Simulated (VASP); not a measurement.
# Rb2Ir (P4/mmm) in VASP: relaxation of cell and atoms with PBE

Aim: the relaxation of cell and atoms of Rb2Ir with PBE.

Everything below comes from runs of VASP 6.6.1. Logs are shortened: lines on timing, memory, paths and dates and some standing lists are left out, and cuts for length are marked.

## Step 1: The cell of the first run

It takes space group P4/mmm (No. 123, tetragonal). The conventional cell has a = 6.144 Å, b = 6.144 Å, c = 3.041 Å, α = 90.00°, β = 90.00°, γ = 90.00°. Rb (site symmetry mmm) has 2 Rb at 3.04 Å and 4 Ir at 3.43 Å within 4.0 Å. Ir (site symmetry 4/mmm) has 2 Ir at 3.04 Å and 8 Rb at 3.43 Å within 4.0 Å.

The cell was generated, and may not be a known phase.

## Step 2: Relaxation of cell and atoms, PBE

File INCAR:

```
  PREC = Accurate
  ENCUT = 600
  EDIFF = 1E-6
  ISMEAR = 0
  SIGMA = 0.1
  LREAL = F
  LASPH = T
  NELM = 60
  ALGO = Fast
  ISIF = 3
  LWAVE = F
  LCHARG = F
  GGA = PE
  IBRION = 2
  NSW = 100
  EDIFFG = -0.01
```

File KPOINTS:

```
regular mesh
0
Gamma
  8 8 16
```

File POSCAR:

```
Rb2Ir
1.0
    6.1442638775      0.0000000000      0.0000000000
    0.0000000000      6.1442638775      0.0000000000
    0.0000000000      0.0000000000      3.0406796894
Rb Ir
2 1
Direct
    0.0000000000      0.5000000000      0.5000000000
    0.5000000000      0.0000000000      0.5000000000
    0.5000000000      0.5000000000      0.0000000000
```

Potentials or basis: VASP PAW PBE potentials, release 64 (Rb_sv, Ir).

On the command line:

```bash
$ cat potpaw_PBE.64/Rb_sv/POTCAR potpaw_PBE.64/Ir/POTCAR > POTCAR
$ mpirun -np 1 vasp_std > vasp.out
```

OUTCAR:

```text
PREC = Accurate
   ENCUT = 600
   EDIFF = 1E-6
   ISMEAR = 0
   LREAL = F
   LASPH = T
   NELM = 60
   ISIF = 3
   GGA = PE
   IBRION = 2
   NSW = 100
   EDIFFG = -0.01

 ion  position               nearest neighbor table
   1  0.000  0.500  0.500-   3 3.43   3 3.43   3 3.43   3 3.43   2 4.34   2 4.34   2 4.34   2 4.34
                             2 5.30   2 5.30   2 5.30   2 5.30   2 5.30   2 5.30   2 5.30   2 5.30
   2  0.500  0.000  0.500-   3 3.43   3 3.43   3 3.43   3 3.43   1 4.34   1 4.34   1 4.34   1 4.34
                             1 5.30   1 5.30   1 5.30   1 5.30   1 5.30   1 5.30   1 5.30   1 5.30
   3  0.500  0.500  0.000-   1 3.43   2 3.43   1 3.43   2 3.43   2 3.43   2 3.43   1 3.43   1 3.43

  LATTYP: Found a simple tetragonal cell.
 ALAT       =     6.1442638775
 C/A-ratio  =     0.4948810386

  Lattice vectors:

 A1 = (   6.1442638775,   0.0000000000,   0.0000000000)
 A2 = (   0.0000000000,   6.1442638775,   0.0000000000)
 A3 = (   0.0000000000,   0.0000000000,   3.0406796894)

Analysis of symmetry for initial positions (statically):
=====================================================================
 Subroutine PRICEL returns:
 Original cell was already a primitive cell.

 Routine SETGRP: Setting up the symmetry group for a
 simple tetragonal supercell.

 Subroutine GETGRP returns: Found 16 space group operations
 (whereof 16 operations were pure point group operations)
 out of a pool of 16 trial point group operations.

The static configuration has the point symmetry D_4h.

Analysis of symmetry for dynamics (positions and initial velocities):
=====================================================================
 Subroutine PRICEL returns:
 Original cell was already a primitive cell.

 Routine SETGRP: Setting up the symmetry group for a
 simple tetragonal supercell.

 Subroutine GETGRP returns: Found 16 space group operations
 (whereof 16 operations were pure point group operations)
 out of a pool of 16 trial point group operations.

The dynamic configuration has the point symmetry D_4h.

 Subroutine INISYM returns: Found 16 space group operations
 (whereof 16 operations are pure point group operations),
 and found     1 'primitive' translations

----------------------------------------------------------------------------------------

                                     Primitive cell

  volume of cell :     114.7917

  direct lattice vectors                    reciprocal lattice vectors
     6.144263878  0.000000000  0.000000000     0.162753427  0.000000000  0.000000000
     0.000000000  6.144263878  0.000000000     0.000000000  0.162753427  0.000000000
     0.000000000  0.000000000  3.040679689     0.000000000  0.000000000  0.328873838

  length of vectors
     6.144263878  6.144263878  3.040679689     0.162753427  0.162753427  0.328873838

  position of ions in fractional coordinates (direct lattice)
     0.000000000  0.500000000  0.500000000
     0.500000000  0.000000000  0.500000000
     0.500000000  0.500000000  0.000000000

  ion indices of the primitive-cell ions
   primitive index   ion index
                 1           1
                 2           2
                 3           3

----------------------------------------------------------------------------------------

 KPOINTS: regular mesh

Automatic generation of k-mesh.
 Grid dimensions read from file:
 generate k-points for:    8    8   16

 Generating k-lattice:

  Cartesian coordinates                     Fractional coordinates (reciprocal lattice)
     0.020344178  0.000000000  0.000000000     0.125000000  0.000000000  0.000000000
     0.000000000  0.020344178  0.000000000     0.000000000  0.125000000  0.000000000
     0.000000000  0.000000000  0.020554615     0.000000000  0.000000000  0.062500000

  Length of vectors
     0.020344178  0.020344178  0.020554615

  Shift w.r.t. Gamma in fractional coordinates (k-lattice)
     0.000000000  0.000000000  0.000000000

 Subroutine IBZKPT returns following result:
 ===========================================

 Found    135 irreducible k-points:

 Following reciprocal coordinates:
            Coordinates               Weight
  0.000000  0.000000  0.000000      1.000000
  0.125000  0.000000  0.000000      4.000000
  0.250000  0.000000  0.000000      4.000000
  0.375000  0.000000  0.000000      4.000000
  0.500000  0.000000  0.000000      2.000000
  0.125000  0.125000  0.000000      4.000000
[... 16 lines left out ...]
  0.375000  0.125000  0.062500     16.000000
  0.500000  0.125000  0.062500      8.000000
 [... further k-points ...]
   k-points           NKPTS =    135   k-points in BZ     NKDIM =    135   number of bands    NBANDS=     17
   number of dos      NEDOS =    301   number of ions     NIONS =      3
   total plane-waves  NPLWV =  60000
   dimension x,y,z NGX =    50 NGY =   50 NGZ =   24
   dimension x,y,z NGXF=   100 NGYF=  100 NGZF=   48
   ions per type =               2   1
   NGX,Y,Z   is equivalent  to a cutoff of  13.53, 13.53, 13.12 a.u.
   NGXF,Y,Z  is equivalent  to a cutoff of  27.06, 27.06, 26.24 a.u.
 SYSTEM =  unknown system
   PREC   = accura    normal or accurate (medium, high low for compatibility)
   ISTART =      0    job   : 0-new  1-cont  2-samecut
   ICHARG =      2    charge: 1-file 2-atom 10-const
   ISPIN  =      1    spin polarized calculation?
   LNONCOLLINEAR =      F non collinear calculations
   LSORBIT =      F    spin-orbit coupling
   LASPH  =      T    aspherical Exc in radial PAW
   ENCUT  =  600.0 eV  44.10 Ry    6.64 a.u.  12.27 12.27  6.07*2*pi/ulx,y,z
   NELM   =     60;   NELMIN=  2; NELMDL= -5     # of ELM steps
   EDIFF  = 0.1E-05   stopping-criterion for ELM
   LREAL  =      F    real-space projection
   EDIFFG = -.1E-01   stopping-criterion for IOM
   NSW    =    100    number of steps for IOM
   IBRION =      2    ionic relax: 0-MD 1-quasi-New 2-CG
   NFREE  =      1    steps in history (QN), initial steepest desc. (CG)
   ISIF   =      3    stress and relaxation
   ISYM   =      2    0-nonsym 1-usesym 2-fastsym
   POTIM  = 0.5000    time-step for ionic-motion
   TEBEG  =    0.0;   TEEND  =   0.0 temperature during run
   PSTRESS=    0.0 pullay stress
   NELECT =      27.0000    total number of electrons
   NUPDOWN=      -1.0000    fix difference up-down
   EMIN   =  10.00;   EMAX   =-10.00  energy-range for DOS
   EFERMI =   0.00;   METHOD = LEGACY
   ISMEAR =     0;   SIGMA  =   0.10  broadening in eV -4-tet -1-fermi 0-gaus
   EFERMI_NEDOS =   21; number of points for ismear=-14 and -15
   IALGO  =     68    algorithm
   IMIX   =      4    mixing-type and parameters
     AMIX     =   0.40;   BMIX     =  1.00
     AMIX_MAG =   1.60;   BMIX_MAG =  1.00
  volume/ion in A,a.u.               =      38.26       258.22
  Fermi-wavevector in a.u.,A,eV,Ry     =   1.010553  1.909669 13.894518  1.021218
  Thomas-Fermi vector in A             =   2.143550
   LORBIT       =      0    0 simple, 1 ext, 2 COOP (PROOUT), +10 PAW based schemes
   GGA     = PE    functional components
   LHFCALC =     F    Hartree Fock is set to
   AEXX    =    0.0000 exact exchange contribution
   IVDW    =     0    specifies the selected vdW correction
   LEPSILON=     F    determine dielectric tensor
   LRPA    =     F    only Hartree local field effects (RPA)
 conjugate gradient relaxation of ions
 non-spin polarized calculation
 RMM-DIIS sequential band-by-band and
 Gauss-broadening in eV      SIGMA  =   0.10
  energy-cutoff  :      600.00
  volume of cell :      114.79
 maximum number of plane-waves:      3876
 NGX is ok and might be reduce to    50

--------------------------------------- Ionic step        1  -------------------------------------------

 number of electron      26.9999999 magnetization

 Free energy of the ion-electron system (eV)
  ---------------------------------------------------
  ext. energy  EPLUGINS =         0.00000000
  ---------------------------------------------------
  free energy    TOTEN  =        -7.91240401 eV

  energy without entropy =       -7.89963513  energy(sigma->0) =       -7.90601957

------------------------ aborting loop because EDIFF is reached ----------------------------------------

  FORCE on cell =-STRESS in cart. coord.  units (eV):
  Direction    XX          YY          ZZ          XY          YZ          ZX
  --------------------------------------------------------------------------------------
  -------------------------------------------------------------------------------------
  Total        0.1711879      0.1711879     -0.0872533      0.0000000      0.0000000      0.0000000
  in kB        2.3893136      2.3893136     -1.2178168      0.0000000      0.0000000      0.0000000
  external PRESSURE =       1.1869368 kB  Pullay stress =       0.0000000 kB

 VOLUME and BASIS-vectors are now :
 -----------------------------------------------------------------------------
  energy-cutoff  :      600.00
  volume of cell :      114.79
      direct lattice vectors                 reciprocal lattice vectors
     6.144263878  0.000000000  0.000000000     0.162753427  0.000000000  0.000000000
     0.000000000  6.144263878  0.000000000     0.000000000  0.162753427  0.000000000
     0.000000000  0.000000000  3.040679689     0.000000000  0.000000000  0.328873838
[... 112 lines left out ...]
 POSITION                                       TOTAL-FORCE (eV/Angst)
 -----------------------------------------------------------------------------------
      0.00000      3.09247      1.51521         0.000000      0.000000      0.000000
      3.09247      0.00000      1.51521         0.000000      0.000000      0.000000
      3.09247      3.09247     -0.00000         0.000000      0.000000      0.000000
 -----------------------------------------------------------------------------------
    total drift:                                0.000000      0.000000      0.000000

  FREE ENERGIE OF THE ION-ELECTRON SYSTEM (eV)
  ---------------------------------------------------
  free  energy   TOTEN  =        -7.9136272134 eV

  energy  without entropy=       -7.9015911303  energy(sigma->0) =       -7.90760917

--------------------------------------- Ionic step        5  -------------------------------------------

 number of electron      27.0000000 magnetization

 Free energy of the ion-electron system (eV)
  ---------------------------------------------------
  ext. energy  EPLUGINS =         0.00000000
  ---------------------------------------------------
  free energy    TOTEN  =        -7.91380717 eV

  energy without entropy =       -7.90205606  energy(sigma->0) =       -7.90793162

 E-fermi :   1.7705     XC(G=0):  -7.8547

 val. band max:        1.7676311379   @ k =   0.2500   0.1250   0.0625
 cond. band min:       1.7711315039   @ k =   0.1250   0.1250   0.0000
 fundamental gap:      0.0035003660
 Fermi energy:         1.7705355134

 k-point     1 :       0.0000    0.0000    0.0000
  band No.  band energies     occupation
      1     -26.4727      2.00000
      2     -26.4520      2.00000
      3     -10.7158      2.00000
      4     -10.7158      2.00000
      5     -10.3574      2.00000
      6     -10.3574      2.00000
[... 9 lines left out ...]
     16       4.2534      0.00000
     17       4.2534      0.00000
[... 441 lines left out ...]
 k-point    24 :       0.5000    0.1250    0.0625
  band No.  band energies     occupation
      1     -26.4461      2.00000
      2     -26.4455      2.00000
      3     -10.7211      2.00000
      4     -10.6205      2.00000
      5     -10.4740      2.00000
      6     -10.3417      2.00000
[... 9 lines left out ...]
     16       3.4574      0.00000
     17       3.8678      0.00000

 [... further k-points ...]

------------------------ aborting loop because EDIFF is reached ----------------------------------------

  FORCE on cell =-STRESS in cart. coord.  units (eV):
  Direction    XX          YY          ZZ          XY          YZ          ZX
  --------------------------------------------------------------------------------------
  -------------------------------------------------------------------------------------
  Total       -0.0143957     -0.0143957     -0.0291109      0.0000000      0.0000000      0.0000000
  in kB       -0.1994279     -0.1994279     -0.4032814      0.0000000      0.0000000      0.0000000
  external PRESSURE =      -0.2673790 kB  Pullay stress =       0.0000000 kB

 VOLUME and BASIS-vectors are now :
 -----------------------------------------------------------------------------
  energy-cutoff  :      600.00
  volume of cell :      115.65
      direct lattice vectors                 reciprocal lattice vectors
     6.185859165  0.000000000  0.000000000     0.161659031 -0.000000000 -0.000000000
    -0.000000000  6.185859165 -0.000000000     0.000000000  0.161659031 -0.000000000
     0.000000000  0.000000000  3.022440378     0.000000000  0.000000000  0.330858470

 POSITION                                       TOTAL-FORCE (eV/Angst)
 -----------------------------------------------------------------------------------
      0.00000      3.09293      1.51122        -0.000000     -0.000000      0.000000
      3.09293      0.00000      1.51122        -0.000000     -0.000000      0.000000
      3.09293      3.09293     -0.00000         0.000000      0.000000      0.000000
 -----------------------------------------------------------------------------------
    total drift:                                0.000000      0.000000      0.000000

  FREE ENERGIE OF THE ION-ELECTRON SYSTEM (eV)
  ---------------------------------------------------
  free  energy   TOTEN  =        -7.9138071737 eV

  energy  without entropy=       -7.9020560619  energy(sigma->0) =       -7.90793162

 reached required accuracy - stopping structural energy minimisation
```

Wall time 29 min (1 thread of Intel Xeon 8259CL, shared host); peak memory 0.51 GiB.

What came out:

| Property | Result |
| --- | --- |
| Free energy | -7.9138 eV |
| Relaxed volume | 38.55 Å³/atom |
| Relaxed cell | a = 6.186 Å, b = 6.186 Å, c = 3.022 Å, α = 90.00°, β = 90.00°, γ = 90.00° |
| Space group after relaxing (to 0.1 Å) | P4/mmm (No. 123) |
| Energy gained by relaxing | 0.5 meV/atom |
| Ionic steps | 5 |
| Pressure after relaxing | 0.0 GPa |
| Band gap on the k mesh | zero (an odd number of electrons rules out a gap without spin polarisation) |

The path:
| step | energy change (eV) | largest force (eV/Å) | pressure (GPa) | volume (Å³) |
| --- | --- | --- | --- | --- |
| 1 | 0.0000 | 0.0000 | 0.12 | 114.79 |
| 2 | -0.0008 | 0.0000 | 0.03 | 115.26 |
| 3 | -0.0009 | 0.0000 | -0.16 | 116.51 |
| 4 | -0.0012 | 0.0000 | -0.08 | 115.92 |
| 5 | -0.0014 | 0.0000 | -0.03 | 115.65 |

Final structure:
```yaml
crystal:
  lattice:
    - [6.18586, 0.00000, 0.00000]
    - [0.00000, 6.18586, 0.00000]
    - [0.00000, 0.00000, 3.02244]
  atoms:
    - { symbol: Rb, position: [0.00000, 0.50000, 0.50000] }
    - { symbol: Rb, position: [0.50000, 0.00000, 0.50000] }
    - { symbol: Ir, position: [0.50000, 0.50000, 0.00000] }
```

Caveat: spin-orbit coupling is left out, which moves the levels of the heavy elements.
